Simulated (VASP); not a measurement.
# Zr3W4Se (Pm-3m) in VASP: a series of runs, part 2 of 2

VASP 6.6.1. The steps go on from the part before.

### Step 4. Single point, PBE

This run uses another cell than the first one, of 20.76 Å³/atom.

Contents of INCAR:

```
SYSTEM = Zr3W4Se
PREC = Accurate
ENCUT = 500
EDIFF = 1E-6
ISMEAR = 0
SIGMA = 0.2
LREAL = .False.
LASPH = .True.
NELM = 120
ALGO = Normal
ISIF = 2
LWAVE = .False.
LCHARG = .False.
GGA = PE
NBANDS = 59
GGA_COMPAT = .False.
```

Contents of KPOINTS:

```
Automatic mesh
0
Gamma
  3 3 3
  0 0 0
```

Contents of POSCAR:

```
Zr3W4Se
1.0
    5.4968461421      0.0000000000      0.0000000000
    0.0000000000      5.4968461421      0.0000000000
    0.0000000000      0.0000000000      5.4968461421
Zr W Se
3 4 1
Direct
    0.0000000000      0.0000000000      0.5000000000
    0.0000000000      0.5000000000      0.0000000000
    0.5000000000      0.0000000000      0.0000000000
    0.0000000000      0.0000000000      0.0000000000
    0.5000000000      0.5000000000      0.0000000000
    0.5000000000      0.0000000000      0.5000000000
    0.0000000000      0.5000000000      0.5000000000
    0.5000000000      0.5000000000      0.5000000000
```

Potentials or basis: VASP PAW PBE potentials, release 64 (Zr_sv, W_sv, Se).

Run with:

```bash
$ cat potpaw_PBE.64/Zr_sv/POTCAR potpaw_PBE.64/W_sv/POTCAR potpaw_PBE.64/Se/POTCAR > POTCAR
$ mpirun -np 1 vasp_std > vasp.out
```

OUTCAR:

```text
SYSTEM = Zr3W4Se
   PREC = Accurate
   ENCUT = 500
   EDIFF = 1E-6
   ISMEAR = 0
   LREAL = .False.
   LASPH = .True.
   NELM = 120
   ISIF = 2
   GGA = PE

 ion  position               nearest neighbor table
   1  0.000  0.000  0.500-   4 2.75   6 2.75   7 2.75   4 2.75   7 2.75   6 2.75   3 3.89   3 3.89
                             2 3.89   2 3.89   2 3.89   3 3.89   2 3.89   3 3.89
   2  0.000  0.500  0.000-   4 2.75   5 2.75   7 2.75   7 2.75   4 2.75   5 2.75   3 3.89   1 3.89
                             3 3.89   1 3.89   1 3.89   3 3.89   1 3.89   3 3.89
   3  0.500  0.000  0.000-   4 2.75   5 2.75   6 2.75   6 2.75   5 2.75   4 2.75   2 3.89   2 3.89
                             1 3.89   1 3.89   2 3.89   1 3.89   1 3.89   2 3.89
   4  0.000  0.000  0.000-   1 2.75   2 2.75   3 2.75   1 2.75   2 2.75   3 2.75
[... 443 lines left out ...]

 VOLUME and BASIS-vectors are now :
 -----------------------------------------------------------------------------
  energy-cutoff  :      500.00
  volume of cell :      166.09
      direct lattice vectors                 reciprocal lattice vectors
     5.496846142  0.000000000  0.000000000     0.181922501  0.000000000  0.000000000
     0.000000000  5.496846142  0.000000000     0.000000000  0.181922501  0.000000000
     0.000000000  0.000000000  5.496846142     0.000000000  0.000000000  0.181922501

 POSITION                                       TOTAL-FORCE (eV/Angst)
 -----------------------------------------------------------------------------------
      0.00000      0.00000      2.74842         0.000000      0.000000      0.000000
      0.00000      2.74842      0.00000         0.000000      0.000000      0.000000
      2.74842      0.00000      0.00000         0.000000      0.000000      0.000000
      0.00000      0.00000      0.00000         0.000000      0.000000      0.000000
      2.74842      2.74842      0.00000         0.000000      0.000000      0.000000
      2.74842      0.00000      2.74842         0.000000      0.000000      0.000000
      0.00000      2.74842      2.74842         0.000000      0.000000      0.000000
      2.74842      2.74842      2.74842         0.000000      0.000000      0.000000
 -----------------------------------------------------------------------------------
    total drift:                                0.000000      0.000000     -0.000000

  FREE ENERGIE OF THE ION-ELECTRON SYSTEM (eV)
  ---------------------------------------------------
  free  energy   TOTEN  =       -70.4171938755 eV

  energy  without entropy=      -70.1905174689  energy(sigma->0) =      -70.30385567
```

OSZICAR:

```text
N       E                     dE             d eps       ncg     rms          rms(c)
DAV:   1     0.122528141375E+04    0.12253E+04   -0.53140E+04   488   0.172E+03
DAV:   2     0.267036067528E+02   -0.11986E+04   -0.11666E+04   510   0.547E+02
DAV:   3    -0.666001958439E+02   -0.93304E+02   -0.89194E+02   687   0.132E+02
DAV:   4    -0.736767040548E+02   -0.70765E+01   -0.69397E+01   688   0.271E+01
DAV:   5    -0.741063142807E+02   -0.42961E+00   -0.42894E+00   712   0.575E+00    0.365E+01
DAV:   6    -0.733473362084E+02    0.75898E+00   -0.27963E+01   592   0.163E+01    0.172E+01
DAV:   7    -0.727495045598E+02    0.59783E+00   -0.49103E+01   570   0.144E+01    0.140E+01
DAV:   8    -0.708168485578E+02    0.19327E+01   -0.11095E+01   575   0.921E+00    0.641E+00
DAV:   9    -0.704448045065E+02    0.37204E+00   -0.15691E+00   640   0.399E+00    0.232E+00
DAV:  10    -0.704247187831E+02    0.20086E-01   -0.73579E-02   618   0.884E-01    0.153E+00
DAV:  11    -0.704175734954E+02    0.71453E-02   -0.55165E-02   690   0.886E-01    0.229E-01
DAV:  12    -0.704172954935E+02    0.27800E-03   -0.63660E-03   642   0.264E-01    0.129E-01
DAV:  13    -0.704172507027E+02    0.44791E-04   -0.49090E-04   600   0.843E-02    0.751E-02
DAV:  14    -0.704171906436E+02    0.60059E-04   -0.31073E-04   650   0.560E-02    0.145E-02
DAV:  15    -0.704171955850E+02   -0.49414E-05   -0.26368E-05   565   0.172E-02    0.954E-03
DAV:  16    -0.704171941259E+02    0.14591E-05   -0.11487E-05   474   0.963E-03    0.241E-03
DAV:  17    -0.704171938755E+02    0.25043E-06   -0.27673E-07   263   0.243E-03
   1 F= -.70417194E+02 E0= -.70303856E+02  d E =-.226676E+00
```

stdout:

```text
POSCAR found type information on POSCAR ZrW Se
 POSCAR found :  3 types and       8 ions
 scaLAPACK will be used
 LDA part: xc-table for (Slater+PW92), standard interpolation
 POSCAR, INCAR and KPOINTS ok, starting setup
 FFT: planning ... GRIDC
 FFT: planning ... GRID_SOFT
 FFT: planning ... GRID
 WAVECAR not read
 entering main loop
```

It took 67 s on 1 thread of Intel Xeon 8481C, shared host; peak memory 0.25 GiB.

What came out:

```
Free energy            : -70.4172 eV
Pressure               : 0.1 GPa
Band gap on the k mesh : zero (bands 49 and 50 overlap by 0.15 eV)
```

Caveat: the k points lie up to 0.38 Å⁻¹ apart; spin-orbit coupling is left out, which moves the levels of the heavy elements.

### Step 5. Overview

| cell | gap on the mesh (eV) | pressure (GPa) |
| --- | --- | --- |
| a = 5.457 Å, 8 atoms, atomic positions A | none | 0.0 |
| a = 5.456 Å, 8 atoms, atomic positions A | none | 0.2 |
| a = 5.497 Å, 8 atoms, atomic positions B | none | 0.1 |

Alike in all rows: task single point; level PBE; potentials or basis VASP PAW PBE potentials, release 64 (Zr_sv, W_sv, Se); no spin polarisation; k mesh 3 × 3 × 3; cutoff (eV) 500; smearing gaussian 0.2 eV.

Caveats: all runs use coarse meshes; spin-orbit coupling is left out, which moves the levels of the heavy elements.

Total energies depend on the potentials used, so only differences within one code and one set of settings carry meaning.
